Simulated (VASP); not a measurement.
# BaO in VASP: notebook

Runs on BaO. Level: LDA. Tasks: electric field gradients.

Everything below comes from runs of VASP 6.6.1. Logs are shortened: lines on timing, memory, paths and dates and some standing lists are left out, and cuts for length are marked.

## Step 1: The cell of the first run

The structure is tetragonal, space group I4/mmm (No. 139). Conventional cell: a = 3.889 Å, b = 3.889 Å, c = 5.610 Å, α = 90.00°, β = 90.00°, γ = 90.00°. Within 3.6 Å of Ba (site symmetry 4/mmm) lie 6 O at 2.75 to 2.81 Å. O (site symmetry 4/mmm) has 6 Ba at 2.75 to 2.81 Å within 3.6 Å.

## Step 2: Electric field gradients, LDA (zz strain of +2 %)

INCAR

```
PREC = Accurate
ENCUT = 1000
EDIFF = 1E-8
ISMEAR = -1
SIGMA = 0.02
LREAL = False
LASPH = True
NELM = 120
ALGO = Normal
ISIF = 2
LWAVE = False
LCHARG = False
GGA = CA
LEFG = True
NBANDS = 15
GGA_COMPAT = False
```

KPOINTS

```
regular mesh
0
Gamma
  8 8 8
```

POSCAR

```
BaO
1.0
    0.0000000000      2.7500000000      2.8050000000
    2.7500000000      0.0000000000      2.8050000000
    2.7500000000      2.7500000000      0.0000000000
Ba O
1 1
Direct
    0.0000000000      0.0000000000      0.0000000000
    0.5000000000      0.5000000000      0.5000000000
```

Potentials or basis: VASP PAW LDA potentials, release 64 (Ba_sv, O_h).

The run is started by

```console
$ cat potpaw_LDA.64/Ba_sv/POTCAR potpaw_LDA.64/O_h/POTCAR > POTCAR
$ mpirun -np 1 vasp_std > vasp.out
```

OUTCAR:

```text
PREC = Accurate
   ENCUT = 1000
   EDIFF = 1E-8
   ISMEAR = -1
   LREAL = False
   LASPH = True
   NELM = 120
   ISIF = 2
   GGA = CA

 ion  position               nearest neighbor table
   1  0.000  0.000  0.000-   2 2.75   2 2.75   2 2.75   2 2.75   2 2.81   2 2.81
   2  0.500  0.500  0.500-   1 2.75   1 2.75   1 2.75   1 2.75   1 2.81   1 2.81

  LATTYP: Found a body centered tetragonal cell.
 ALAT       =     3.8890872965
 C/A-ratio  =     1.4424978336

  Lattice vectors:

 A1 = (  -2.7500000000,   0.0000000000,   2.8050000000)
 A2 = (   2.7500000000,   0.0000000000,   2.8050000000)
 A3 = (   0.0000000000,   2.7500000000,  -2.8050000000)

Analysis of symmetry for initial positions (statically):
=====================================================================
 Subroutine PRICEL returns:
 Original cell was already a primitive cell.

 Routine SETGRP: Setting up the symmetry group for a
 body centered tetragonal supercell.

 Subroutine GETGRP returns: Found 16 space group operations
 (whereof 16 operations were pure point group operations)
 out of a pool of 16 trial point group operations.

The static configuration has the point symmetry D_4h.

Analysis of symmetry for dynamics (positions and initial velocities):
=====================================================================
 Subroutine PRICEL returns:
 Original cell was already a primitive cell.

 Routine SETGRP: Setting up the symmetry group for a
 body centered tetragonal supercell.

 Subroutine GETGRP returns: Found 16 space group operations
 (whereof 16 operations were pure point group operations)
 out of a pool of 16 trial point group operations.

The dynamic configuration has the point symmetry D_4h.

 Subroutine INISYM returns: Found 16 space group operations
 (whereof 16 operations are pure point group operations),
 and found     1 'primitive' translations

----------------------------------------------------------------------------------------

                                     Primitive cell

  volume of cell :      42.4256

  direct lattice vectors                    reciprocal lattice vectors
     0.000000000  2.750000000  2.805000000    -0.181818182  0.181818182  0.178253119
     2.750000000  0.000000000  2.805000000     0.181818182 -0.181818182  0.178253119
     2.750000000  2.750000000  0.000000000     0.181818182  0.181818182 -0.178253119

  length of vectors
     3.928170694  3.928170694  3.889087297     0.312873580  0.312873580  0.312873580

  position of ions in fractional coordinates (direct lattice)
     0.000000000  0.000000000  0.000000000
     0.500000000  0.500000000  0.500000000

  ion indices of the primitive-cell ions
   primitive index   ion index
                 1           1
                 2           2

----------------------------------------------------------------------------------------

 KPOINTS: regular mesh

Automatic generation of k-mesh.
 Grid dimensions read from file:
 generate k-points for:    8    8    8

 Generating k-lattice:

  Cartesian coordinates                     Fractional coordinates (reciprocal lattice)
    -0.022727273  0.022727273  0.022281640     0.125000000  0.000000000  0.000000000
     0.022727273 -0.022727273  0.022281640     0.000000000  0.125000000  0.000000000
     0.022727273  0.022727273 -0.022281640     0.000000000  0.000000000  0.125000000

  Length of vectors
     0.039109198  0.039109198  0.039109198

  Shift w.r.t. Gamma in fractional coordinates (k-lattice)
     0.000000000  0.000000000  0.000000000

 Subroutine IBZKPT returns following result:
 ===========================================

 Found     59 irreducible k-points:

 Following reciprocal coordinates:
            Coordinates               Weight
  0.000000  0.000000  0.000000      1.000000
[... 32 lines left out ...]
 SYSTEM =  unknown system
   PREC   = accura    normal or accurate (medium, high low for compatibility)
   ISTART =      0    job   : 0-new  1-cont  2-samecut
   ICHARG =      2    charge: 1-file 2-atom 10-const
   ISPIN  =      1    spin polarized calculation?
   LNONCOLLINEAR =      F non collinear calculations
   LSORBIT =      F    spin-orbit coupling
   LASPH  =      T    aspherical Exc in radial PAW
   ENCUT  = 1000.0 eV  73.50 Ry    8.57 a.u.  10.13 10.13 10.03*2*pi/ulx,y,z
   NELM   =    120;   NELMIN=  2; NELMDL= -5     # of ELM steps
   EDIFF  = 0.1E-07   stopping-criterion for ELM
   LREAL  =      F    real-space projection
   EDIFFG = 0.1E-06   stopping-criterion for IOM
   NSW    =      0    number of steps for IOM
   IBRION =     -1    ionic relax: 0-MD 1-quasi-New 2-CG
   NFREE  =      0    steps in history (QN), initial steepest desc. (CG)
   ISIF   =      2    stress and relaxation
   ISYM   =      2    0-nonsym 1-usesym 2-fastsym
   POTIM  = 0.5000    time-step for ionic-motion
   TEBEG  =    0.0;   TEEND  =   0.0 temperature during run
   PSTRESS=    0.0 pullay stress
   NELECT =      16.0000    total number of electrons
   NUPDOWN=      -1.0000    fix difference up-down
   EMIN   =  10.00;   EMAX   =-10.00  energy-range for DOS
   EFERMI =   0.00;   METHOD = LEGACY
   ISMEAR =    -1;   SIGMA  =   0.02  broadening in eV -4-tet -1-fermi 0-gaus
   EFERMI_NEDOS =   21; number of points for ismear=-14 and -15
   IALGO  =     38    algorithm
   IMIX   =      4    mixing-type and parameters
     AMIX     =   0.40;   BMIX     =  1.00
     AMIX_MAG =   1.60;   BMIX_MAG =  1.00
  volume/ion in A,a.u.               =      21.21       143.15
  Fermi-wavevector in a.u.,A,eV,Ry     =   1.182784  2.235137 19.034248  1.398978
  Thomas-Fermi vector in A             =   2.319031
   LORBIT       =      0    0 simple, 1 ext, 2 COOP (PROOUT), +10 PAW based schemes
   GGA     = CA    functional components
   LHFCALC =     F    Hartree Fock is set to
   AEXX    =    0.0000 exact exchange contribution
   IVDW    =     0    specifies the selected vdW correction
   LEPSILON=     F    determine dielectric tensor
   LRPA    =     F    only Hartree local field effects (RPA)
 non-spin polarized calculation
  energy-cutoff  :     1000.00
  volume of cell :       42.43
 maximum number of plane-waves:      3064
 NGX is ok and might be reduce to    42

 number of electron      15.9999999 magnetization

 Free energy of the ion-electron system (eV)
  ---------------------------------------------------
  ext. energy  EPLUGINS =         0.00000000
  ---------------------------------------------------
  free energy    TOTEN  =       -13.10499157 eV

  energy without entropy =      -13.10499157  energy(sigma->0) =      -13.10499157

 E-fermi :   2.1703     XC(G=0): -10.0778

 val. band max:        1.7687461295   @ k =   0.5000   0.0000   0.5000
 cond. band min:       3.5286380484   @ k =   0.5000   0.0000   0.5000
 fundamental gap:      1.7598919189
 Fermi energy:         2.1703260429

 k-point     1 :       0.0000    0.0000    0.0000
  band No.  band energies     occupation
      1     -24.0182      2.00000
      2     -12.9709      2.00000
      3      -8.5330      2.00000
      4      -8.5270      2.00000
      5      -8.5270      2.00000
      6       1.2956      2.00000
      7       1.3920      2.00000
      8       1.3920      2.00000
      9       5.0485      0.00000
     10       6.2353      0.00000
     11       6.3809      0.00000
     12       6.3809      0.00000
     13       8.5197      0.00000
     14       8.7939      0.00000
[... 401 lines left out ...]
      2     -13.5365      2.00000
      3      -8.7992      2.00000
      4      -8.7518      2.00000
      5      -8.6980      2.00000
      6       0.0982      2.00000
      7       0.5522      2.00000
      8       0.7384      2.00000
      9       5.7503      0.00000
     10       7.6075      0.00000
     11       8.6659      0.00000
     12       8.9055      0.00000
     13      10.7687      0.00000
     14      11.2627      0.00000
     15      15.6932      0.00000

 [... further k-points ...]

------------------------ aborting loop because EDIFF is reached ----------------------------------------

  FORCE on cell =-STRESS in cart. coord.  units (eV):
  Direction    XX          YY          ZZ          XY          YZ          ZX
  --------------------------------------------------------------------------------------
  -------------------------------------------------------------------------------------
  Total       -0.4668134     -0.4668134     -0.9233358      0.0000000     -0.0000000      0.0000000
  in kB      -17.6289194    -17.6289194    -34.8692030      0.0000000     -0.0000000      0.0000000
  external PRESSURE =     -23.3756806 kB  Pullay stress =       0.0000000 kB

 VOLUME and BASIS-vectors are now :
 -----------------------------------------------------------------------------
  energy-cutoff  :     1000.00
  volume of cell :       42.43
      direct lattice vectors                 reciprocal lattice vectors
     0.000000000  2.750000000  2.805000000    -0.181818182  0.181818182  0.178253119
     2.750000000  0.000000000  2.805000000     0.181818182 -0.181818182  0.178253119
     2.750000000  2.750000000  0.000000000     0.181818182  0.181818182 -0.178253119

 POSITION                                       TOTAL-FORCE (eV/Angst)
 -----------------------------------------------------------------------------------
      0.00000      0.00000      0.00000         0.000000     -0.000000     -0.000000
      2.75000      2.75000      2.80500        -0.000000      0.000000      0.000000
 -----------------------------------------------------------------------------------
    total drift:                               -0.000000     -0.000000     -0.000000

  FREE ENERGIE OF THE ION-ELECTRON SYSTEM (eV)
  ---------------------------------------------------
  free  energy   TOTEN  =       -13.1049915734 eV

  energy  without entropy=      -13.1049915734  energy(sigma->0) =      -13.10499157

 Electric field gradients (V/A^2)
---------------------------------------------------------------------
 ion       V_xx      V_yy      V_zz      V_xy      V_xz      V_yz
---------------------------------------------------------------------
   1     -16.001   -16.001    32.003    -0.000     0.000     0.000
   2      -3.879    -3.879     7.759     0.001     0.002     0.002
---------------------------------------------------------------------

 Electric field gradients after diagonalization (V/A^2)
 (convention: |V_zz| > |V_xx| > |V_yy|)
----------------------------------------------------------------------
 ion       V_xx      V_yy      V_zz     asymmetry (V_yy - V_xx)/ V_zz
----------------------------------------------------------------------
   1     -16.001   -16.001    32.003       0.000
   2      -3.880    -3.879     7.759       0.000
----------------------------------------------------------------------

           NMR quadrupolar parameters

 Cq : quadrupolar parameter    Cq=e*Q*V_zz/h
 eta: asymmetry parameters     (V_yy - V_xx)/ V_zz
 Q  : nuclear electric quadrupole moment in mb (millibarn)
----------------------------------------------------------------------
 ion       Cq(MHz)       eta       Q (mb)
----------------------------------------------------------------------
   1       0.077       0.000       1.000
   2       0.019       0.000       1.000
----------------------------------------------------------------------
```

Wall time 2.2 min (1 thread of Intel Xeon Platinum 8259CL at 2.50GHz (Skylake/Cascade Lake), shared host); peak memory 0.28 GiB.

What came out:

| Property | Result |
| --- | --- |
| Free energy | -13.1050 eV |
| Pressure | -2.3 GPa |
| Band gap on the k mesh | 1.76 eV |
| Largest electric field gradient by atom | Ba +32.0; O +7.8 V/Å² |

Stress tensor (GPa, compression positive):
```
-1.76  0.00  0.00
 0.00 -1.76  0.00
 0.00  0.00 -3.49
```

Levels at points of the mesh, in eV from the valence-band top:
```
           k point  band 6  band 7  band 8  band 9  band 10  band 11
(0.00, 0.00, 0.00)   -0.47   -0.38   -0.38    3.28     4.47     4.61
(0.50, 0.00, 0.00)   -2.13   -1.57   -1.57    4.78     7.07     7.12
(0.50, 0.50, 0.00)   -0.19   -0.19   -0.13    1.82     5.90     8.91
(0.50, 0.00, 0.50)   -0.29   -0.16    0.00    1.76     5.90     8.88
```

Electric field gradients, principal values (V/Å²):
```
atom    least   middle  greatest (by size)
1 Ba  -16.001  -16.001              32.003
 2 O   -3.879   -3.880               7.759
```

Caveat: the cell differs from its parent crystal (zz strain of +2 %); without QUAD_EFG the Cq values of the log hold for a quadrupole moment of 1 mb, not for the nuclei; spin-orbit coupling is left out, which moves the levels of the heavy elements.

## Step 3: Electric field gradients, LDA (zz strain of +1 %)

INCAR

```
ALGO = Normal
EDIFF = 1E-8
ENCUT = 1000
GGA_COMPAT = F
ISIF = 2
ISMEAR = -1
LASPH = T
LCHARG = F
LEFG = T
LREAL = F
LWAVE = F
NBANDS = 15
NELM = 120
PREC = Accurate
SIGMA = 0.02
```

KPOINTS

```
k-points
0
Gamma
  8 8 8
```

POSCAR

```
BaO
1.0
    0.0000000000      2.7500000000      2.7775000000
    2.7500000000      0.0000000000      2.7775000000
    2.7500000000      2.7500000000      0.0000000000
Ba O
1 1
Direct
    0.0000000000      0.0000000000      0.0000000000
    0.5000000000      0.5000000000      0.5000000000
```

Potentials or basis: VASP PAW LDA potentials, release 64 (Ba_sv, O_h).

The run is started by

```console
$ cat potpaw_LDA.64/Ba_sv/POTCAR potpaw_LDA.64/O_h/POTCAR > POTCAR
$ mpirun -np 1 vasp_std > vasp.out
```

OUTCAR:

```text
EDIFF = 1E-8
   ENCUT = 1000
   ISIF = 2
   ISMEAR = -1
   LASPH = T
   LREAL = F
   NELM = 120
   PREC = Accurate

 ion  position               nearest neighbor table
   1  0.000  0.000  0.000-   2 2.75   2 2.75   2 2.75   2 2.75   2 2.78   2 2.78
   2  0.500  0.500  0.500-   1 2.75   1 2.75   1 2.75   1 2.75   1 2.78   1 2.78

  LATTYP: Found a body centered tetragonal cell.
 ALAT       =     3.8890872965
 C/A-ratio  =     1.4283556980

  Lattice vectors:

 A1 = (  -2.7500000000,   0.0000000000,   2.7775000000)
 A2 = (   2.7500000000,   0.0000000000,   2.7775000000)
 A3 = (   0.0000000000,   2.7500000000,  -2.7775000000)
[... 643 lines left out ...]
  free  energy   TOTEN  =       -13.1124765016 eV

  energy  without entropy=      -13.1124765016  energy(sigma->0) =      -13.11247650

 Electric field gradients (V/A^2)
---------------------------------------------------------------------
 ion       V_xx      V_yy      V_zz      V_xy      V_xz      V_yz
---------------------------------------------------------------------
   1      -8.226    -8.226    16.451    -0.000    -0.000    -0.000
   2      -1.986    -1.986     3.971     0.000     0.000     0.000
---------------------------------------------------------------------

 Electric field gradients after diagonalization (V/A^2)
 (convention: |V_zz| > |V_xx| > |V_yy|)
----------------------------------------------------------------------
 ion       V_xx      V_yy      V_zz     asymmetry (V_yy - V_xx)/ V_zz
----------------------------------------------------------------------
   1      -8.226    -8.226    16.451       0.000
   2      -1.986    -1.985     3.971       0.000
----------------------------------------------------------------------

           NMR quadrupolar parameters

 Cq : quadrupolar parameter    Cq=e*Q*V_zz/h
 eta: asymmetry parameters     (V_yy - V_xx)/ V_zz
 Q  : nuclear electric quadrupole moment in mb (millibarn)
----------------------------------------------------------------------
 ion       Cq(MHz)       eta       Q (mb)
----------------------------------------------------------------------
   1       0.040       0.000       1.000
   2       0.010       0.000       1.000
----------------------------------------------------------------------
```

stdout:

```text
POSCAR found type information on POSCAR BaO
 POSCAR found :  2 types and       2 ions
 scaLAPACK will be used
 LDA part: xc-table for (Slater(with rela. corr.)+CA(PZ))
 , standard interpolation
 POSCAR, INCAR and KPOINTS ok, starting setup
 FFT: planning ... GRIDC
 FFT: planning ... GRID_SOFT
 FFT: planning ... GRID
 WAVECAR not read
 entering main loop
ion   1

ion   2
```

It took 1.8 min on 1 thread of Intel Xeon Platinum 8375C at 2.90GHz (Ice Lake), shared host; peak memory 0.27 GiB.

Results:

```
Free energy                             : -13.1125 eV
Pressure                                : -1.6 GPa
Band gap on the k mesh                  : 1.75 eV
Largest electric field gradient by atom : Ba +16.5; O +4.0 V/Å²
```

Levels at points of the mesh, in eV from the valence-band top:
```csv
k point,band 4,band 5,band 6,band 7,band 8,band 9,band 10,band 11,band 12,band 13
"(0.00, 0.00, 0.00)",-10.26,-10.26,-0.45,-0.40,-0.40,3.35,4.53,4.60,4.60,6.85
"(0.50, 0.00, 0.00)",-10.39,-10.37,-2.15,-1.59,-1.59,4.81,7.13,7.15,8.00,10.57
"(0.50, 0.50, 0.00)",-10.87,-10.87,-0.20,-0.20,-0.06,1.79,5.96,8.96,9.20,9.86
"(0.50, 0.00, 0.50)",-10.91,-10.88,-0.25,-0.18,0.00,1.75,5.96,8.94,9.21,9.78
```

Electric field gradients, principal values (V/Å²):
```tsv
atom	least	middle	greatest (by size)
1 Ba	-8.226	-8.226	16.451
2 O	-1.985	-1.986	3.971
```

Caveat: the cell differs from its parent crystal (zz strain of +1 %); without QUAD_EFG the Cq values of the log hold for a quadrupole moment of 1 mb, not for the nuclei; spin-orbit coupling is left out, which moves the levels of the heavy elements. A k mesh can miss the band edges.

[end of part 1 of 3]
